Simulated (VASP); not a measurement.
**WS2: single point with PBEsol+D3(BJ)**

The system is WS2, a slab with vacuum.

```
W S
1.0
     3.18352    0.00000    0.00000
    -1.59176    2.75701    0.00000
     0.00000    0.00000   16.95058
W S
1 2
Direct
  0.33333 0.66667 0.00000
  0.65339 0.36960 0.90800
  0.66667 0.33333 0.09200
```

This cell differs from its parent crystal: atom 2 (S) moved by (-0.100, +0.100) A along x and y.

- Program: VASP 6.6.1
- Task: single point
- Functional: PBEsol
- Dispersion: D3(BJ)
- Potentials or basis: VASP PAW PBE potentials, release 64 (W_sv, S)
- Cutoff: 500 eV
- k mesh: 12 × 12 × 2
- Occupations: gaussian, width 0.05 eV
- Spin: no spin polarisation
- Dipole correction: no
- Further INCAR settings: ALGO = Normal; EDIFF = 1e-06; NBANDS = 20

```json
{
  "Largest force": "1.589 eV/Å",
  "Band gap on the k mesh": "1.77 eV",
  "Dispersion energy per atom": "-0.244 eV"
}
```

Forces in eV/Å, atoms in the order of the input:
```
W   -1.160  1.055  0.255
S    1.157 -1.023 -0.108
S    0.003 -0.032 -0.147
```

Levels at points of the mesh, in eV from the valence-band top:
```
           k point  band 10  band 11  band 12  band 13  band 14  band 15  band 16  band 17
(0.00, 0.00, 0.00)    -2.10    -1.93    -1.32    -0.01     2.45     2.84     3.23     3.29
(0.50, 0.00, 0.00)    -3.47    -2.08    -1.42    -0.74     2.82     3.28     3.80     4.78
(0.00, 0.50, 0.00)    -3.55    -2.03    -1.37    -0.74     2.85     3.28     3.78     4.78
(0.50, 0.50, 0.00)    -3.34    -2.27    -1.26    -1.03     2.75     3.29     4.21     4.73
(0.00, 0.00, 0.50)    -2.10    -1.93    -1.32    -0.01     2.45     2.84     3.23     3.29
(0.50, 0.00, 0.50)    -3.47    -2.08    -1.42    -0.74     2.82     3.28     3.80     4.78
(0.00, 0.50, 0.50)    -3.55    -2.03    -1.37    -0.74     2.85     3.28     3.78     4.78
(0.50, 0.50, 0.50)    -3.34    -2.27    -1.26    -1.03     2.75     3.29     4.21     4.73
```

Run time: 8.8 min on 1 thread of Oxide Virtual Turin-like Processor, on a shared host, peak memory 0.49 GiB.

Caveat: the cell differs from its parent crystal (atom 2 (S) moved by (-0.100, +0.100) A along x and y); there is no dipole correction, which matters where the two faces differ; the PAW data sets were made with another functional, which shifts forces and pressure a little; spin-orbit coupling is left out, which moves the levels of the heavy elements.
